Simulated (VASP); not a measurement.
Set up this calculation in VASP 6.6.1, as the native input.

- Task: single point
- Functional: PBE
- Potentials or basis: VASP PAW PBE potentials, release 64 (Zn)
- Cutoff: 500 eV
- k mesh: 14 × 14 × 8
- Occupations: gaussian, width 0.05 eV
- Spin: no spin polarisation
- Dipole correction: no
- Further INCAR settings: ALGO = Normal; EDIFF = 1e-06; NBANDS = 19

The structure of Zn lies in POSCAR:

```
Zn
1.0
    2.6752257719      0.0000000000      0.0000000000
   -1.3376128860      2.3168134793      0.0000000000
    0.0000000000      0.0000000000      4.8550520606
Zn
2
Direct
    0.3333333333      0.6666666667      0.7500000000
    0.6666666667      0.3333333333      0.2500000000
```

The input as run:

INCAR

```
SYSTEM = Zn
ALGO = Normal
EDIFF = 1E-6
ENCUT = 500
GGA = PE
GGA_COMPAT = .False.
ISIF = 2
ISMEAR = 0
LASPH = .True.
LCHARG = .True.
LELF = .True.
LREAL = .False.
LVHAR = .True.
LWAVE = .False.
NBANDS = 19
NELM = 120
PREC = Accurate
SIGMA = 0.05
```

KPOINTS

```
k-points
0
Gamma
  14 14 8
  0 0 0
```

Potentials or basis: VASP PAW PBE potentials, release 64 (Zn).

Run with:

```sh
$ cat potpaw_PBE.64/Zn/POTCAR > POTCAR
$ mpirun -np 1 vasp_std > vasp.out
```

It gave:

| Quantity | Value |
| --- | --- |
| Pressure | 0.3 GPa |
| Band gap on the k mesh | zero (bands 12 and 13 overlap by 4.09 eV) |

It took 36 s on 1 thread of Intel(R) Xeon(R) Processor (Emerald Rapids) (shared host), peak memory 0.17 GiB.
